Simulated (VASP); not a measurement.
# W32N (a cell with a defect) in VASP: relaxation of the atoms with PBE

Aim: the relaxation of the atoms of W32N (a cell with a defect) with PBE.

Program: VASP 6.6.1. These are calculated values, not measurements. Logs are shortened: lines on timing, memory, paths and dates and some standing lists are left out, and cuts for length are marked.

### 1 The cell of the first run

The cell holds a defect, 33 atoms: a = 9.006 Å, b = 9.006 Å, c = 9.006 Å, α = 60.00°, β = 60.00°, γ = 60.00°.

### 2 Relaxation of the atoms, PBE

The input, INCAR:

```
ALGO = Normal
EDIFF = 1E-7
EDIFFG = -0.02
ENCUT = 520
GGA = PE
GGA_COMPAT = F
IBRION = 2
ISIF = 2
ISMEAR = 1
LASPH = T
LCHARG = F
LREAL = Auto
LWAVE = F
NELM = 120
NELMIN = 4
NSW = 90
PREC = Accurate
SIGMA = 0.1
```

The input, KPOINTS:

```
k-points
0
Gamma
  1 1 1
```

The input, POSCAR:

```
W32N
1.0
    0.0000000000      6.3684112200      6.3684112200
    6.3684112200      0.0000000000      6.3684112200
    6.3684112200      6.3684112200      0.0000000000
W N
32 1
Direct
    0.0000000000      0.0000000000      0.0000000000
    0.1250000000      0.1250000000      0.1250000000
    0.2500000000      0.2500000000      0.2500000000
    0.3750000000      0.3750000000      0.3750000000
    0.0000000000      0.0000000000      0.5000000000
    0.1250000000      0.1250000000      0.6250000000
    0.2500000000      0.2500000000      0.7500000000
    0.3750000000      0.3750000000      0.8750000000
    0.0000000000      0.5000000000      0.0000000000
    0.1250000000      0.6250000000      0.1250000000
    0.2500000000      0.7500000000      0.2500000000
    0.3750000000      0.8750000000      0.3750000000
    0.0000000000      0.5000000000      0.5000000000
    0.1250000000      0.6250000000      0.6250000000
    0.2500000000      0.7500000000      0.7500000000
    0.3750000000      0.8750000000      0.8750000000
    0.5000000000      0.0000000000      0.0000000000
    0.6250000000      0.1250000000      0.1250000000
    0.7500000000      0.2500000000      0.2500000000
    0.8750000000      0.3750000000      0.3750000000
    0.5000000000      0.0000000000      0.5000000000
    0.6250000000      0.1250000000      0.6250000000
    0.7500000000      0.2500000000      0.7500000000
    0.8750000000      0.3750000000      0.8750000000
    0.5000000000      0.5000000000      0.0000000000
    0.6250000000      0.6250000000      0.1250000000
    0.7500000000      0.7500000000      0.2500000000
    0.8750000000      0.8750000000      0.3750000000
    0.5000000000      0.5000000000      0.5000000000
    0.6250000000      0.6250000000      0.6250000000
    0.7500000000      0.7500000000      0.7500000000
    0.8750000000      0.8750000000      0.8750000000
    0.3750000000      0.3750000000      0.6250000000
```

Potentials or basis: VASP PAW PBE potentials, release 64 (W_sv, N).

Started as:

```console
$ cat potpaw_PBE.64/W_sv/POTCAR potpaw_PBE.64/N/POTCAR > POTCAR
$ mpirun -np 1 vasp_gam > vasp.out
```

OUTCAR:

```text
EDIFF = 1E-7
   EDIFFG = -0.02
   ENCUT = 520
   GGA = PE
   IBRION = 2
   ISIF = 2
   ISMEAR = 1
   LASPH = T
   LREAL = Auto
   NELM = 120
   NELMIN = 4
   NSW = 90
   PREC = Accurate

 ion  position               nearest neighbor table
   1  0.000  0.000  0.000-   2 2.76  32 2.76  10 2.76  16 2.76  18 2.76  24 2.76  28 2.76   6 2.76
                            19 3.18  23 3.18  15 3.18  27 3.18   7 3.18  11 3.18
   2  0.125  0.125  0.125-   1 2.76   3 2.76   5 2.76   7 2.76   9 2.76  11 2.76  17 2.76  19 2.76
                            16 3.18   8 3.18  12 3.18  20 3.18  24 3.18  28 3.18
   3  0.250  0.250  0.250-   2 2.76   4 2.76   6 2.76   8 2.76  10 2.76  12 2.76  18 2.76  20 2.76
                            13 3.18  17 3.18   5 3.18   9 3.18  21 3.18  25 3.18
   4  0.375  0.375  0.375-  33 2.25  29 2.76   3 2.76  13 2.76  19 2.76  21 2.76  25 2.76   7 2.76
                            11 2.76  10 3.18  22 3.18  14 3.18  26 3.18  18 3.18   6 3.18
   5  0.000  0.000  0.500-   6 2.76  28 2.76  12 2.76  14 2.76  20 2.76  22 2.76   2 2.76  32 2.76
                             3 3.18  11 3.18  23 3.18  15 3.18  31 3.18  19 3.18
   6  0.125  0.125  0.625-   5 2.76   7 2.76   1 2.76   3 2.76  13 2.76  15 2.76  21 2.76  23 2.76
                            16 3.18  20 3.18   4 3.18  12 3.18  24 3.18  32 3.18
   7  0.250  0.250  0.750-  33 1.59   8 2.76   6 2.76   4 2.76  14 2.76  16 2.76  22 2.76  24 2.76
                             2 2.76  17 3.18  21 3.18  13 3.18   1 3.18  29 3.18   9 3.18
   8  0.375  0.375  0.875-  33 2.25  25 2.76   7 2.76  15 2.76  17 2.76  23 2.76   3 2.76  29 2.76
                             9 2.76  22 3.18  14 3.18   2 3.18  10 3.18  30 3.18  18 3.18
   9  0.000  0.500  0.000-  10 2.76  24 2.76   2 2.76  14 2.76  20 2.76   8 2.76  26 2.76  32 2.76
[... 32 lines left out ...]
                            19 3.18  23 3.18  15 3.18   3 3.18  11 3.18  31 3.18
  26  0.625  0.625  0.125-  25 2.76  27 2.76  17 2.76  19 2.76   9 2.76  11 2.76  29 2.76  31 2.76
                            24 3.18  16 3.18   4 3.18  12 3.18  20 3.18  32 3.18
  27  0.750  0.750  0.250-  26 2.76  28 2.76  18 2.76  20 2.76  10 2.76  12 2.76  30 2.76  32 2.76
                            21 3.18  13 3.18  17 3.18  29 3.18   1 3.18   9 3.18
  28  0.875  0.875  0.375-   5 2.76  27 2.76  11 2.76  13 2.76  19 2.76  21 2.76   1 2.76  31 2.76
                             2 3.18  10 3.18  22 3.18  14 3.18  30 3.18  18 3.18
  29  0.500  0.500  0.500-  33 1.59  30 2.76   4 2.76  14 2.76  20 2.76  22 2.76  26 2.76   8 2.76
                            12 2.76  11 3.18  23 3.18  15 3.18  27 3.18  19 3.18   7 3.18
  30  0.625  0.625  0.625-  29 2.76  31 2.76  21 2.76  23 2.76  25 2.76  27 2.76  13 2.76  15 2.76
                            24 3.18  16 3.18  20 3.18  28 3.18   8 3.18  12 3.18
  31  0.750  0.750  0.750-  30 2.76  32 2.76  22 2.76  24 2.76  26 2.76  28 2.76  14 2.76  16 2.76
                             5 3.18  25 3.18   9 3.18  17 3.18  21 3.18  13 3.18
  32  0.875  0.875  0.875-   1 2.76  31 2.76   9 2.76  15 2.76  17 2.76  23 2.76  27 2.76   5 2.76
                            18 3.18  22 3.18  14 3.18  26 3.18   6 3.18  10 3.18
  33  0.375  0.375  0.625-   7 1.59  29 1.59   8 2.25  14 2.25  22 2.25   4 2.25

  LATTYP: Found a face centered cubic cell.
 ALAT       =    12.7368224400

  Lattice vectors:

 A1 = (   0.0000000000,   6.3684112200,   6.3684112200)
 A2 = (   6.3684112200,   0.0000000000,   6.3684112200)
 A3 = (   6.3684112200,   6.3684112200,   0.0000000000)

[... 207 lines left out ...]

 number of electron     452.9999997 magnetization

 Free energy of the ion-electron system (eV)
  ---------------------------------------------------
  ext. energy  EPLUGINS =         0.00000000
  ---------------------------------------------------
  free energy    TOTEN  =      -423.19934042 eV

  energy without entropy =     -423.18644787  energy(sigma->0) =     -423.19504290

------------------------ aborting loop because EDIFF is reached ----------------------------------------

  FORCE on cell =-STRESS in cart. coord.  units (eV):
  Direction    XX          YY          ZZ          XY          YZ          ZX
  --------------------------------------------------------------------------------------
  -------------------------------------------------------------------------------------
  Total      -20.5443137    -20.5443137     47.0052347      0.0000000     -0.0000000      0.0000000
  in kB      -63.7204638    -63.7204638    145.7919404      0.0000000     -0.0000000      0.0000000
  external PRESSURE =       6.1170043 kB  Pullay stress =       0.0000000 kB
[... 182 lines left out ...]
  FREE ENERGIE OF THE ION-ELECTRON SYSTEM (eV)
  ---------------------------------------------------
  free  energy   TOTEN  =      -428.8577758700 eV

  energy  without entropy=     -428.8358940190  energy(sigma->0) =     -428.85048192

[... ionic steps 4 to 9 ...]

--------------------------------------- Ionic step       10  -------------------------------------------

 number of electron     453.0000009 magnetization

------------------------ aborting loop because EDIFF is reached ----------------------------------------
[... 129 lines left out ...]
--------------------------------------- Ionic step       12  -------------------------------------------

 number of electron     453.0000009 magnetization

 Free energy of the ion-electron system (eV)
  ---------------------------------------------------
  ext. energy  EPLUGINS =         0.00000000
  ---------------------------------------------------
  free energy    TOTEN  =      -429.28901002 eV

  energy without entropy =     -429.26705869  energy(sigma->0) =     -429.28169291

 E-fermi :  11.7865     XC(G=0): -13.5714

 val. band max:       11.2115775422   @ k =   0.0000   0.0000   0.0000
 cond. band min:      11.8159311872   @ k =   0.0000   0.0000   0.0000
 fundamental gap:      0.6043536450
 Fermi energy:        11.7864684482

 k-point     1 :       0.0000    0.0000    0.0000
  band No.  band energies     occupation
      1     -62.8773      2.00000
      2     -62.8647      2.00000
      3     -62.8647      2.00000
      4     -62.8621      2.00000
      5     -62.7317      2.00000
      6     -62.7300      2.00000
[... 230 lines left out ...]
    237      12.9389     -0.00000
    238      13.0478     -0.00000
 [bands above 238 left out]

------------------------ aborting loop because EDIFF is reached ----------------------------------------

  FORCE on cell =-STRESS in cart. coord.  units (eV):
  Direction    XX          YY          ZZ          XY          YZ          ZX
  --------------------------------------------------------------------------------------
  -------------------------------------------------------------------------------------
  Total      -20.5347160    -20.5347160      2.2524048      0.0000000      0.0000000      0.0000000
  in kB      -63.6906953    -63.6906953      6.9860827      0.0000000      0.0000000      0.0000000
  external PRESSURE =     -40.1317693 kB  Pullay stress =       0.0000000 kB
[... 48 lines left out ...]
  FREE ENERGIE OF THE ION-ELECTRON SYSTEM (eV)
  ---------------------------------------------------
  free  energy   TOTEN  =      -429.2890100167 eV

  energy  without entropy=     -429.2670586948  energy(sigma->0) =     -429.28169291

 reached required accuracy - stopping structural energy minimisation
```

It took 87 min on 1 thread of AMD EPYC 7R43 (Zen 3), shared host; peak memory 0.76 GiB.

What came out:

* Free energy: -429.2890 eV
* Energy gained by relaxing: 184.5 meV/atom
* Ionic steps: 12
* Pressure after relaxing: -4.0 GPa
* Largest force after relaxing: 0.019 eV/Å
* Band gap on the k mesh: zero (an odd number of electrons rules out a gap without spin polarisation)

Forces in eV/Å, atoms in the order of the input:
```
W    0.000  0.000 -0.019
W   -0.005 -0.005 -0.005
W    0.000  0.000 -0.008
W   -0.001 -0.001  0.000
W    0.000  0.000  0.008
W    0.005  0.005 -0.005
W    0.000  0.000  0.007
W    0.001  0.001  0.000
W    0.004  0.000  0.002
W    0.001 -0.001  0.000
W    0.000 -0.004 -0.002
W   -0.005  0.005  0.005
W    0.000 -0.004  0.002
W    0.001 -0.001  0.000
W    0.004  0.000 -0.002
W    0.005 -0.005 -0.005
W    0.000  0.004  0.002
W   -0.001  0.001  0.000
W   -0.004  0.000 -0.002
W    0.005 -0.005  0.005
W   -0.004  0.000  0.002
W   -0.001  0.001  0.000
W    0.000  0.004 -0.002
W   -0.005  0.005 -0.005
W    0.000  0.000  0.008
W    0.005  0.005  0.005
W    0.000  0.000  0.019
W   -0.001 -0.001  0.000
W    0.000  0.000 -0.007
W   -0.005 -0.005  0.005
W    0.000  0.000 -0.008
W    0.001  0.001  0.000
N    0.000  0.000  0.000
```

Stress tensor (GPa, compression positive):
```
-6.37  0.00  0.00
 0.00 -6.37  0.00
 0.00  0.00  0.70
```

Step by step:
```
step  energy change (eV)  largest force (eV/Å)  pressure (GPa)
   1              0.0000               23.0862            0.61
   2             16.3554               21.8517           11.97
   3             -5.6584                2.3202           -3.69
   4             -5.7479                1.2118           -3.74
   5             -5.7611                1.1366           -3.74
   6             -6.0614                0.4705           -3.93
   7             -6.0642                0.5238           -3.92
   8             -6.0802                0.4577           -3.97
   9             -6.0815                0.2490           -3.97
  10             -6.0890                0.0420           -4.00
  11             -6.0891                0.0422           -4.00
  12             -6.0897                0.0195           -4.01
```

Final structure:
```yaml
crystal:
  lattice:
    - [0.00000, 6.36841, 6.36841]
    - [6.36841, 0.00000, 6.36841]
    - [6.36841, 6.36841, 0.00000]
  atoms:
    - { symbol: W, position: [0.99678, 0.99678, 0.00322] }
    - { symbol: W, position: [0.12141, 0.12141, 0.13275] }
    - { symbol: W, position: [0.25134, 0.25134, 0.24866] }
    - { symbol: W, position: [0.37500, 0.37500, 0.37152] }
    - { symbol: W, position: [0.99866, 0.99866, 0.50134] }
    - { symbol: W, position: [0.12141, 0.12141, 0.62443] }
    - { symbol: W, position: [0.22591, 0.22591, 0.77409] }
    - { symbol: W, position: [0.37500, 0.37500, 0.87848] }
    - { symbol: W, position: [0.99869, 0.49760, 0.00131] }
    - { symbol: W, position: [0.12742, 0.62258, 0.12500] }
    - { symbol: W, position: [0.25240, 0.75131, 0.24869] }
    - { symbol: W, position: [0.37443, 0.88275, 0.37141] }
    - { symbol: W, position: [0.99869, 0.49760, 0.50240] }
    - { symbol: W, position: [0.12152, 0.62848, 0.62500] }
    - { symbol: W, position: [0.25240, 0.75131, 0.74760] }
    - { symbol: W, position: [0.37557, 0.86725, 0.87859] }
    - { symbol: W, position: [0.49760, 0.99869, 0.00131] }
    - { symbol: W, position: [0.62258, 0.12742, 0.12500] }
    - { symbol: W, position: [0.75131, 0.25240, 0.24869] }
    - { symbol: W, position: [0.88275, 0.37443, 0.37141] }
    - { symbol: W, position: [0.49760, 0.99869, 0.50240] }
    - { symbol: W, position: [0.62848, 0.12152, 0.62500] }
    - { symbol: W, position: [0.75131, 0.25240, 0.74760] }
    - { symbol: W, position: [0.86725, 0.37557, 0.87859] }
    - { symbol: W, position: [0.49866, 0.49866, 0.00134] }
    - { symbol: W, position: [0.62859, 0.62859, 0.11725] }
    - { symbol: W, position: [0.75322, 0.75322, 0.24678] }
    - { symbol: W, position: [0.87500, 0.87500, 0.37742] }
    - { symbol: W, position: [0.52409, 0.52409, 0.47591] }
    - { symbol: W, position: [0.62859, 0.62859, 0.62557] }
    - { symbol: W, position: [0.75134, 0.75134, 0.74866] }
    - { symbol: W, position: [0.87500, 0.87500, 0.87258] }
    - { symbol: N, position: [0.37500, 0.37500, 0.62500] }
```

Levels at points of the mesh, in eV from the Fermi level:
```
           k point  band 222  band 223  band 224  band 225  band 226  band 227  band 228  band 229  band 230  band 231
(0.00, 0.00, 0.00)     -0.93     -0.87     -0.87     -0.74     -0.57      0.03      0.03      0.07      0.16      0.16
```

Caveat: the k points lie up to 0.85 Å⁻¹ apart, too coarse for converged energies and pressures of a metal; spin-orbit coupling is left out, which moves the levels of the heavy elements.

The gap in the log of VASP goes by the Fermi energy; the results here count the filled bands.